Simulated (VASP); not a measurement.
# Cd2SO (P3m1) in VASP: notebook

Cd2SO is run at these levels: PBE; tasks: single point, relaxation of cell and atoms.

Program: VASP 6.6.1. These are calculated values, not measurements. Logs are shortened: lines on timing, memory, paths and dates and some standing lists are left out, and cuts for length are marked.

## (1) The cell of the first run

Symmetry: P3m1, No. 156, trigonal system. Conventional cell: a = 3.786 Å, b = 3.786 Å, c = 6.191 Å, α = 90.00°, β = 90.00°, γ = 120.00°. Cd (site symmetry 3m) has 1 O at 2.15 Å and 3 S at 2.57 Å within 2.8 Å. Within 3.1 Å of Cd (site symmetry 3m) lie 3 O at 2.32 Å and 3 S at 2.92 Å. Within 3.5 Å of S (site symmetry 3m) lie 6 Cd at 2.57 to 2.92 Å and 3 O at 3.47 Å. O (site symmetry 3m) has 4 Cd at 2.15 to 2.32 Å within 2.8 Å.

The cell was generated, and may not be a known phase.

## (2) Single point, PBE

The input, INCAR:

```
PREC = Accurate
ENCUT = 600
EDIFF = 1E-6
ISMEAR = 0
SIGMA = 0.1
LREAL = F
LASPH = T
NELM = 120
ALGO = Normal
ISIF = 2
LWAVE = F
LCHARG = F
GGA = PE
NBANDS = 26
GGA_COMPAT = F
```

The input, KPOINTS:

```
Automatic mesh
0
Gamma
  6 6 4
```

The input, POSCAR:

```
Cd2SO
1.0
    3.7859162769      0.0000000000      0.0000000000
   -1.8929581385      3.2786996724      0.0000000000
    0.0000000000      0.0000000000      6.1910427639
Cd S O
2 1 1
Direct
    0.3333333333      0.6666666667      0.2573574912
    0.6666666667      0.3333333333      0.7278088700
    0.0000000000      0.0000000000      0.0403023314
    0.3333333333      0.6666666667      0.6045323074
```

Potentials or basis: VASP PAW PBE potentials, release 64 (Cd, S, O).

On the command line:

```sh
$ cat potpaw_PBE.64/Cd/POTCAR potpaw_PBE.64/S/POTCAR potpaw_PBE.64/O/POTCAR > POTCAR
$ mpirun -np 1 vasp_std > vasp.out
```

OUTCAR:

```text
PREC = Accurate
   ENCUT = 600
   EDIFF = 1E-6
   ISMEAR = 0
   LREAL = F
   LASPH = T
   NELM = 120
   ISIF = 2
   GGA = PE

 ion  position               nearest neighbor table
   1  0.333  0.667  0.257-   4 2.15   3 2.57   3 2.57   3 2.57   2 3.64   2 3.64   2 3.64
   2  0.667  0.333  0.728-   4 2.32   4 2.32   4 2.32   3 2.92   3 2.92   3 2.92   1 3.64   1 3.64
                             1 3.64
   3  0.000  0.000  0.040-   1 2.57   1 2.57   1 2.57   2 2.92   2 2.92   2 2.92
   4  0.333  0.667  0.605-   1 2.15   2 2.32   2 2.32   2 2.32

  LATTYP: Found a hexagonal cell.
 ALAT       =     3.7859162769
 C/A-ratio  =     1.6352825343

  Lattice vectors:

 A1 = (   3.7859162769,   0.0000000000,   0.0000000000)
 A2 = (  -1.8929581385,   3.2786996724,   0.0000000000)
 A3 = (   0.0000000000,   0.0000000000,   6.1910427639)

Analysis of symmetry for initial positions (statically):
=====================================================================
 Subroutine PRICEL returns:
 Original cell was already a primitive cell.

 Routine SETGRP: Setting up the symmetry group for a
 hexagonal supercell.

 Subroutine GETGRP returns: Found  6 space group operations
 (whereof  6 operations were pure point group operations)
 out of a pool of 24 trial point group operations.

The static configuration has the point symmetry C_3v.

Analysis of symmetry for dynamics (positions and initial velocities):
=====================================================================
 Subroutine PRICEL returns:
 Original cell was already a primitive cell.

 Routine SETGRP: Setting up the symmetry group for a
 hexagonal supercell.

 Subroutine GETGRP returns: Found  6 space group operations
 (whereof  6 operations were pure point group operations)
 out of a pool of 24 trial point group operations.

The dynamic configuration has the point symmetry C_3v.

 Subroutine INISYM returns: Found  6 space group operations
 (whereof  6 operations are pure point group operations),
 and found     1 'primitive' translations

----------------------------------------------------------------------------------------

                                     Primitive cell

  volume of cell :      76.8487

  direct lattice vectors                    reciprocal lattice vectors
     3.785916277  0.000000000  0.000000000     0.264136850  0.152499481  0.000000000
    -1.892958139  3.278699672  0.000000000     0.000000000  0.304998963  0.000000000
     0.000000000  0.000000000  6.191042764     0.000000000  0.000000000  0.161523678

  length of vectors
     3.785916277  3.785916277  6.191042764     0.304998963  0.304998963  0.161523678

  position of ions in fractional coordinates (direct lattice)
     0.333333333  0.666666667  0.257357491
     0.666666667  0.333333333  0.727808870
     0.000000000  0.000000000  0.040302331
     0.333333333  0.666666667  0.604532307

  ion indices of the primitive-cell ions
   primitive index   ion index
                 1           1
                 2           2
                 3           3
                 4           4

----------------------------------------------------------------------------------------

 KPOINTS: Automatic mesh

Automatic generation of k-mesh.
 Grid dimensions read from file:
 generate k-points for:    6    6    4

 Generating k-lattice:

  Cartesian coordinates                     Fractional coordinates (reciprocal lattice)
     0.044022808  0.025416580  0.000000000     0.166666667 -0.000000000  0.000000000
     0.000000000  0.050833160  0.000000000     0.000000000  0.166666667  0.000000000
     0.000000000  0.000000000  0.040380920     0.000000000  0.000000000  0.250000000

  Length of vectors
     0.050833160  0.050833160  0.040380920

  Shift w.r.t. Gamma in fractional coordinates (k-lattice)
     0.000000000  0.000000000  0.000000000

 Subroutine IBZKPT returns following result:
 ===========================================

 Found     24 irreducible k-points:

 Following reciprocal coordinates:
            Coordinates               Weight
  0.000000  0.000000  0.000000      1.000000
  0.166667  0.000000  0.000000      6.000000
  0.333333  0.000000  0.000000      6.000000
  0.500000  0.000000  0.000000      3.000000
  0.166667  0.166667  0.000000      6.000000
  0.333333  0.166667  0.000000     12.000000
[... 16 lines left out ...]
  0.333333  0.166667  0.500000     12.000000
  0.333333  0.333333  0.500000      2.000000
   k-points           NKPTS =     24   k-points in BZ     NKDIM =     24   number of bands    NBANDS=     26
   number of dos      NEDOS =    301   number of ions     NIONS =      4
   total plane-waves  NPLWV =  45000
   dimension x,y,z NGX =    30 NGY =   30 NGZ =   50
   dimension x,y,z NGXF=    60 NGYF=   60 NGZF=  100
   ions per type =               2   1   1
   NGX,Y,Z   is equivalent  to a cutoff of  13.17, 13.17, 13.43 a.u.
   NGXF,Y,Z  is equivalent  to a cutoff of  26.35, 26.35, 26.85 a.u.
 SYSTEM =  unknown system
   PREC   = accura    normal or accurate (medium, high low for compatibility)
   ISTART =      0    job   : 0-new  1-cont  2-samecut
   ICHARG =      2    charge: 1-file 2-atom 10-const
   ISPIN  =      1    spin polarized calculation?
   LNONCOLLINEAR =      F non collinear calculations
   LSORBIT =      F    spin-orbit coupling
   LASPH  =      T    aspherical Exc in radial PAW
   ENCUT  =  600.0 eV  44.10 Ry    6.64 a.u.   7.56  7.56 12.37*2*pi/ulx,y,z
   NELM   =    120;   NELMIN=  2; NELMDL= -5     # of ELM steps
   EDIFF  = 0.1E-05   stopping-criterion for ELM
   LREAL  =      F    real-space projection
   EDIFFG = 0.1E-04   stopping-criterion for IOM
   NSW    =      0    number of steps for IOM
   IBRION =     -1    ionic relax: 0-MD 1-quasi-New 2-CG
   NFREE  =      0    steps in history (QN), initial steepest desc. (CG)
   ISIF   =      2    stress and relaxation
   ISYM   =      2    0-nonsym 1-usesym 2-fastsym
   POTIM  = 0.5000    time-step for ionic-motion
   TEBEG  =    0.0;   TEEND  =   0.0 temperature during run
   PSTRESS=    0.0 pullay stress
   NELECT =      36.0000    total number of electrons
   NUPDOWN=      -1.0000    fix difference up-down
   EMIN   =  10.00;   EMAX   =-10.00  energy-range for DOS
   EFERMI =   0.00;   METHOD = LEGACY
   ISMEAR =     0;   SIGMA  =   0.10  broadening in eV -4-tet -1-fermi 0-gaus
   EFERMI_NEDOS =   21; number of points for ismear=-14 and -15
   IALGO  =     38    algorithm
   IMIX   =      4    mixing-type and parameters
     AMIX     =   0.40;   BMIX     =  1.00
     AMIX_MAG =   1.60;   BMIX_MAG =  1.00
  volume/ion in A,a.u.               =      19.21       129.65
  Fermi-wavevector in a.u.,A,eV,Ry     =   1.271443  2.402679 21.994729  1.616567
  Thomas-Fermi vector in A             =   2.404376
   LORBIT       =      0    0 simple, 1 ext, 2 COOP (PROOUT), +10 PAW based schemes
   GGA     = PE    functional components
   LHFCALC =     F    Hartree Fock is set to
   AEXX    =    0.0000 exact exchange contribution
   IVDW    =     0    specifies the selected vdW correction
   LEPSILON=     F    determine dielectric tensor
   LRPA    =     F    only Hartree local field effects (RPA)
 non-spin polarized calculation
 Gauss-broadening in eV      SIGMA  =   0.10
  energy-cutoff  :      600.00
  volume of cell :       76.85
 maximum number of plane-waves:      2583
   NGX = 15   NGY = 15   NGZ = 25

 number of electron      36.0000005 magnetization

 Free energy of the ion-electron system (eV)
  ---------------------------------------------------
  ext. energy  EPLUGINS =         0.00000000
  ---------------------------------------------------
  free energy    TOTEN  =       -13.45397968 eV

  energy without entropy =      -13.45237661  energy(sigma->0) =      -13.45317815

 E-fermi :   1.7435     XC(G=0): -10.0552

 val. band max:        1.6928085467   @ k =   0.0000   0.0000   0.5000
 cond. band min:       2.7087144726   @ k =   0.0000   0.0000   0.2500
 fundamental gap:      1.0159059259
 Fermi energy:         1.7435088702

 k-point     1 :       0.0000    0.0000    0.0000
  band No.  band energies     occupation
      1     -15.1681      2.00000
      2     -10.6462      2.00000
      3      -5.9678      2.00000
      4      -5.9678      2.00000
      5      -5.9219      2.00000
      6      -5.7891      2.00000
[... 18 lines left out ...]
     25      12.6469      0.00000
     26      12.6469      0.00000

 k-point     2 :       0.1667    0.0000    0.0000
  band No.  band energies     occupation
      1     -15.1352      2.00000
      2     -10.5285      2.00000
      3      -5.9805      2.00000
      4      -5.9368      2.00000
      5      -5.8749      2.00000
      6      -5.8013      2.00000
[... 18 lines left out ...]
     25      11.1499      0.00000
     26      11.6299      0.00000

 k-point     3 :       0.3333    0.0000    0.0000
  band No.  band energies     occupation
      1     -15.0708      2.00000
      2     -10.2742      2.00000
      3      -5.9531      2.00000
      4      -5.9346      2.00000
      5      -5.8474      2.00000
      6      -5.7227      2.00000
[... 18 lines left out ...]
     25      10.8675      0.00000
     26      12.1203      0.00000

 k-point     4 :       0.5000    0.0000    0.0000
  band No.  band energies     occupation
      1     -15.0394      2.00000
      2     -10.1366      2.00000
      3      -5.9564      2.00000
      4      -5.9515      2.00000
      5      -5.8054      2.00000
      6      -5.5765      2.00000
[... 18 lines left out ...]
     25      11.7907      0.00000
     26      12.7213      0.00000
[... 496 lines left out ...]
      1     -15.0802      2.00000
      2     -10.3535      2.00000
      3      -5.9925      2.00000
      4      -5.9197      2.00000
      5      -5.8466      2.00000
      6      -5.7307      2.00000
[... 18 lines left out ...]
     25      11.0664      0.00000
     26      11.3456      0.00000

 k-point    23 :       0.3333    0.1667    0.5000
  band No.  band energies     occupation
      1     -15.0355      2.00000
      2     -10.1412      2.00000
      3      -5.9699      2.00000
      4      -5.8923      2.00000
      5      -5.8222      2.00000
      6      -5.7304      2.00000
[... 18 lines left out ...]
     25      10.3020      0.00000
     26      11.9727      0.00000

 k-point    24 :       0.3333    0.3333    0.5000
  band No.  band energies     occupation
      1     -15.0212      2.00000
      2     -10.0688      2.00000
      3      -6.0153      2.00000
      4      -5.8348      2.00000
      5      -5.8038      2.00000
      6      -5.7055      2.00000
[... 18 lines left out ...]
     25       9.9147      0.00000
     26      12.4977      0.00000

------------------------ aborting loop because EDIFF is reached ----------------------------------------

  FORCE on cell =-STRESS in cart. coord.  units (eV):
  Direction    XX          YY          ZZ          XY          YZ          ZX
  --------------------------------------------------------------------------------------
  -------------------------------------------------------------------------------------
  Total        0.1077857      0.1077857      0.2073704     -0.0000000      0.0000000      0.0000000
  in kB        2.2471665      2.2471665      4.3233558     -0.0000000      0.0000000      0.0000000
  external PRESSURE =       2.9392296 kB  Pullay stress =       0.0000000 kB

 VOLUME and BASIS-vectors are now :
 -----------------------------------------------------------------------------
  energy-cutoff  :      600.00
  volume of cell :       76.85
      direct lattice vectors                 reciprocal lattice vectors
     3.785916277  0.000000000  0.000000000     0.264136850  0.152499481  0.000000000
    -1.892958139  3.278699672  0.000000000     0.000000000  0.304998963  0.000000000
     0.000000000  0.000000000  6.191042764     0.000000000  0.000000000  0.161523678

 POSITION                                       TOTAL-FORCE (eV/Angst)
 -----------------------------------------------------------------------------------
     -0.00000      2.18580      1.59331         0.000000      0.000000     -0.102089
      1.89296      1.09290      4.50590         0.000000     -0.000000      0.061283
      0.00000      0.00000      0.24951        -0.000000      0.000000     -0.000905
     -0.00000      2.18580      3.74269         0.000000      0.000000      0.041711
 -----------------------------------------------------------------------------------
    total drift:                                0.000000     -0.000000      0.000877

  FREE ENERGIE OF THE ION-ELECTRON SYSTEM (eV)
  ---------------------------------------------------
  free  energy   TOTEN  =       -13.4539796791 eV

  energy  without entropy=      -13.4523766112  energy(sigma->0) =      -13.45317815
```

Wall time 74 s (1 thread of Intel Xeon (Emerald Rapids), shared host); peak memory 0.23 GiB.

Results:

```yaml
Free_energy: -13.4540 eV
Pressure: 0.3 GPa
Largest_force: 0.102 eV/Å
Band_gap_on_the_k_mesh: zero (bands 18 and 19 overlap by 0.06 eV)
```

Forces in eV/Å, atoms in the order of the input:
```
Cd   0.000  0.000 -0.102
Cd   0.000  0.000  0.061
S    0.000  0.000 -0.001
O    0.000  0.000  0.042
```

Stress tensor (GPa, compression positive):
```
0.22 0.00 0.00
0.00 0.22 0.00
0.00 0.00 0.43
```

Caveat: semilocal functionals underestimate gaps, and a narrow one can read as zero.

## (3) Relaxation of cell and atoms, PBE

The input, INCAR:

```
SYSTEM = Cd2SO
ALGO = Normal
EDIFF = 1E-7
EDIFFG = -0.08
ENCUT = 600
GGA = PE
GGA_COMPAT = .False.
IBRION = 2
ISIF = 3
ISMEAR = 0
LASPH = .True.
LCHARG = .False.
LREAL = .False.
LWAVE = .False.
NELM = 120
NELMIN = 4
NSW = 36
PREC = Accurate
SIGMA = 0.15
```

The input, KPOINTS:

```
k-points
0
Gamma
  4 4 3
  0 0 0
```

The input, POSCAR:

```
Cd2SO
1.0
    3.7900000000      0.0000000000      0.0000000000
   -1.8950000000      3.2822362800      0.0000000000
    0.0000000000      0.0000000000      6.1900000000
Cd S O
2 1 1
Direct
    0.0000000000      0.0000000000      0.5200000000
    0.6666666700      0.3333333300      0.0000000000
    0.6666666700      0.3333333300      0.4000000000
    0.0000000000      0.0000000000      0.8800000000
```

Potentials or basis: VASP PAW PBE potentials, release 64 (Cd, S, O).

On the command line:

```sh
$ cat potpaw_PBE.64/Cd/POTCAR potpaw_PBE.64/S/POTCAR potpaw_PBE.64/O/POTCAR > POTCAR
$ mpirun -np 1 vasp_std > vasp.out
```

Wall time 3 min (1 thread of Intel Xeon 8481C, shared host); peak memory 0.22 GiB.

The run converged. Its results:

| Property | Result |
| --- | --- |
| Free energy | -13.5030 eV |
| Relaxed volume | 21.33 Å³/atom |
| Relaxed cell | a = 3.923 Å, b = 3.923 Å, c = 6.402 Å, α = 90.00°, β = 90.00°, γ = 120.00° |
| Space group after relaxing (to 0.1 Å) | P3m1 (No. 156) |
| Energy gained by relaxing | 147.0 meV/atom |
| Ionic steps | 8 |
| Pressure after relaxing | 0.1 GPa |
| Largest force after relaxing | 0.070 eV/Å |
| Band gap on the k mesh | zero (filled and empty bands touch) |

Forces on the atoms (eV/Å):
```
Cd   0.000  0.000  0.007
Cd   0.000  0.000  0.070
S    0.000  0.000 -0.048
O    0.000  0.000 -0.028
```

Stress tensor (GPa, compression positive):
```
0.00 0.00 0.00
0.00 0.00 0.00
0.00 0.00 0.15
```

The path:
| step | energy change (eV) | largest force (eV/Å) | pressure (GPa) | volume (Å³) |
| --- | --- | --- | --- | --- |
| 1 | 0.0000 | 1.8979 | 11.13 | 77.00 |
| 2 | -0.4238 | 0.5683 | -3.91 | 92.84 |
| 3 | -0.4774 | 0.7036 | -1.07 | 88.17 |
| 4 | -0.5341 | 0.4674 | -0.66 | 87.20 |
| 5 | -0.5782 | 0.3283 | 0.33 | 85.34 |
| 6 | -0.5858 | 0.1500 | -0.26 | 85.64 |
| 7 | -0.5870 | 0.1129 | -0.12 | 85.56 |
| 8 | -0.5881 | 0.0698 | 0.05 | 85.32 |

Final structure:
```cif
data_structure
_symmetry_space_group_name_H-M 'P 1'
_symmetry_Int_Tables_number 1
_cell_length_a 3.9229
_cell_length_b 3.9229
_cell_length_c 6.4018
_cell_angle_alpha 90.000
_cell_angle_beta 90.000
_cell_angle_gamma 120.000
_cell_volume 85.32
loop_
_atom_site_label
_atom_site_type_symbol
_atom_site_fract_x
_atom_site_fract_y
_atom_site_fract_z
_atom_site_occupancy
Cd1 Cd 0.00000 0.00000 0.54697 1
Cd2 Cd 0.66667 0.33333 0.97812 1
S1 S 0.66667 0.33333 0.38160 1
O1 O 0.00000 0.00000 0.89331 1
```

Levels at points of the mesh, in eV from the Fermi level:
| k point | band 14 | band 15 | band 16 | band 17 | band 18 | band 19 | band 20 | band 21 | band 22 |
| --- | --- | --- | --- | --- | --- | --- | --- | --- | --- |
| (0.00, 0.00, 0.00) | -1.26 | -1.26 | -0.66 | -0.39 | -0.07 | -0.07 | 3.53 | 6.66 | 7.63 |
| (0.50, 0.00, 0.00) | -3.35 | -2.75 | -2.15 | -1.55 | -0.86 | 3.09 | 4.44 | 4.85 | 5.59 |

Caveat: the k points lie up to 0.46 Å⁻¹ apart in the final cell; semilocal functionals underestimate gaps, and a narrow one can read as zero; the relaxation stopped at a loose force limit of 0.08 eV/Å, so its end isn't a converged minimum.

The gap in the log of VASP goes by the Fermi energy; the results here count the filled bands.